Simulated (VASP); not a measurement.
A run of VASP 6.6.1:

File INCAR:

```
SYSTEM = ZnS
  PREC = Accurate
  ENCUT = 600
  EDIFF = 1E-6
  ISMEAR = 0
  SIGMA = 0.02
  LREAL = Auto
  LASPH = .True.
  NELM = 80
  ALGO = Normal
  ISIF = 4
  LWAVE = .False.
  LCHARG = .False.
  GGA = PE
  IBRION = 2
  NSW = 50
  EDIFFG = -0.01
  LUSENCCL = .False.
```

KPOINTS

```
Automatic mesh
0
Gamma
  12 12 1
  0 0 0
```

POSCAR

```
ZnS
1.0
    3.9725083760      0.0000000000      0.0000000000
   -1.9862541880      3.4402931703      0.0000000000
    0.0000000000      0.0000000000     32.4642041164
Zn S
10 10
Direct
    0.0000000000      0.0000000000      0.5999058425
    0.6666666667      0.3333333333      0.2001072080
    0.6666666667      0.3333333333      0.7999338790
    0.3333333333      0.6666666667      0.6998481914
    0.0000000000      0.0000000000      0.3000572848
    0.0000000000      0.0000000000      0.0000852886
    0.3333333333      0.6666666667      0.9000222922
    0.6666666667      0.3333333333      0.4999563038
    0.3333333333      0.6666666667      0.1001806748
    0.3333333333      0.6666666667      0.4000067563
    0.0000000000      0.0000000000      0.0751691226
    0.0000000000      0.0000000000      0.6748624281
    0.3333333333      0.6666666667      0.9749607642
    0.3333333333      0.6666666667      0.4749645709
    0.6666666667      0.3333333333      0.5749143706
    0.3333333333      0.6666666667      0.7748056180
    0.6666666667      0.3333333333      0.2750663361
    0.3333333333      0.6666666667      0.1751194241
    0.0000000000      0.0000000000      0.3750148818
    0.6666666667      0.3333333333      0.8750177322
```

Potentials or basis: VASP PAW PBE potentials, release 64 (Zn, S).

Launch:

```sh
$ cat potpaw_PBE.64/Zn/POTCAR potpaw_PBE.64/S/POTCAR > POTCAR
$ mpirun -np 1 vasp_std > vasp.out
```

Hardware: 1 × NVIDIA H100 80GB with 1 thread of AMD EPYC 7R13 Processor (Zen 3), on a shared host.

Q: How long does it take, and how much memory?

A: Run time: 6.8 min on 1 × NVIDIA H100 80GB with 1 thread of AMD EPYC 7R13 Processor (Zen 3) (shared host), peak memory 1.9 GiB. Counts: scf iterations 17, k points 19, ion steps 1.
